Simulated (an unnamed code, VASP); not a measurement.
## Li3ZrN2: VASP beside the unnamed code

Contents of INCAR:

```
ALGO     = Normal         # electronic algorithm
EDIFF    = 1E-7           # SCF threshold, eV
ENCUT    = 520            # plane-wave cutoff, eV
GGA      = PE             # functional
ISIF     = 2              # what is computed and relaxed
ISMEAR   = 0              # smearing method
LASPH    = T              # aspherical terms in the spheres
LCHARG   = F              # write CHGCAR
LREAL    = F              # projectors in reciprocal space
LWAVE    = F              # write WAVECAR
NBANDS   = 43             # bands
NELM     = 100            # most SCF steps
PREC     = Accurate       # precision mode
SIGMA    = 0.2            # smearing width, eV
```

Contents of KPOINTS:

```
k-points
0
Gamma
  6 4 4
```

File POSCAR:

```
Li3ZrN2
1.0
    1.6542724638     -2.8652839568      0.0000000000
   -4.9628173913     -2.8652839568      0.0000000000
    0.0000000000      0.0000000000     -5.7379111118
Li Zr N
6 2 4
Direct
    0.0000000000      1.0000000000      0.5000000000
    0.5000000000      0.5000000000      0.5000000000
    0.5000000000      0.8333333333      0.3353207801
    1.0000000000      0.3333333333      0.3353207801
    1.0000000000      0.6666666667      0.6646792199
    0.5000000000      0.1666666667      0.6646792199
    1.0000000000      1.0000000000      1.0000000000
    0.5000000000      0.5000000000      1.0000000000
    1.0000000000      0.6666666667      0.2500097791
    0.5000000000      0.1666666667      0.2500097791
    0.5000000000      0.8333333333      0.7499902209
    1.0000000000      0.3333333333      0.7499902209
```

Input for the unnamed code:

```yaml
crystal:
  lattice:
    - [1.6542724638, -2.8652839568, 0.0]
    - [-4.9628173913, -2.8652839568, 0.0]
    - [0.0, 0.0, -5.7379111118]
  atoms:
    - { symbol: Li, position: [0.0, 1.0, 0.5] }
    - { symbol: Li, position: [0.5, 0.5, 0.5] }
    - { symbol: Li, position: [0.5, 0.8333333333, 0.3353207801] }
    - { symbol: Li, position: [1.0, 0.3333333333, 0.3353207801] }
    - { symbol: Li, position: [1.0, 0.6666666667, 0.6646792199] }
    - { symbol: Li, position: [0.5, 0.1666666667, 0.6646792199] }
    - { symbol: Zr, position: [1.0, 1.0, 1.0] }
    - { symbol: Zr, position: [0.5, 0.5, 1.0] }
    - { symbol: "N", position: [1.0, 0.6666666667, 0.2500097791] }
    - { symbol: "N", position: [0.5, 0.1666666667, 0.2500097791] }
    - { symbol: "N", position: [0.5, 0.8333333333, 0.7499902209] }
    - { symbol: "N", position: [1.0, 0.3333333333, 0.7499902209] }
basis:
  ecutwfc: 420
kpoints:
  mp_grid: { grid: [6, 4, 4] }
hamiltonian:
  xc: pbe
scf:
  occupations: { method: gaussian, width: 0.2 }
  lower_state_search: "off"
output:
  forces: true
  stress: true
  eigenvalues: true
```

Alike in both runs: task single point; functional PBE; k mesh 6 × 4 × 4; occupations gaussian, width 0.2 eV; no spin polarisation.

|  | VASP | unnamed code |
| --- | --- | --- |
| version | VASP 6.6.1 | unnamed code |
| potentials or method | VASP PAW PBE potentials, release 64 (Li_sv, Zr_sv, N) | scalar-relativistic, plane waves, PAW |
| plane-wave cutoff (eV) | 520 | 420 |
| valence electrons in the cell | 62 | 62 |

The unnamed code gave:

| Item | Value |
| --- | --- |
| gap on the k mesh at the Fermi level (eV) | none |
| rms of the force components (eV/Å) | 0.003 |

Which values does VASP return?

gap on the k mesh at the Fermi level (eV): none; rms of the force components (eV/Å): 0.006.

Atom by atom the forces differ by 0.005 eV/Å (rms over components). A gap of «none» marks a metal or a gap that the smearing closes. The functional is the same, so the differences come from potentials, cutoffs and numerics.

Noted on VASP's run: the cutoff is under 1.25 times that of the potentials, so the pressure is a little rough.

Run times:

|  | VASP | unnamed code |
| --- | --- | --- |
| wall time | not given | 13 s |
| run on | 1 core | 1 thread |
| processor | Intel Xeon Platinum 8488C (Sapphire Rapids) | Intel Xeon at 2.7 GHz |
| launch command | `mpirun -np 1 vasp_std > vasp.out` | `dft run input.yaml --threads 1 --pin off --max-ram 2560MiB --backend cpu --events-out ev --progress --plain --runs-dir out` |

Each time is that of a single run on a host shared with other jobs, which can slow it. A time includes anything else that the run computed. The unnamed code was a development build. These times show the scale of the cost.
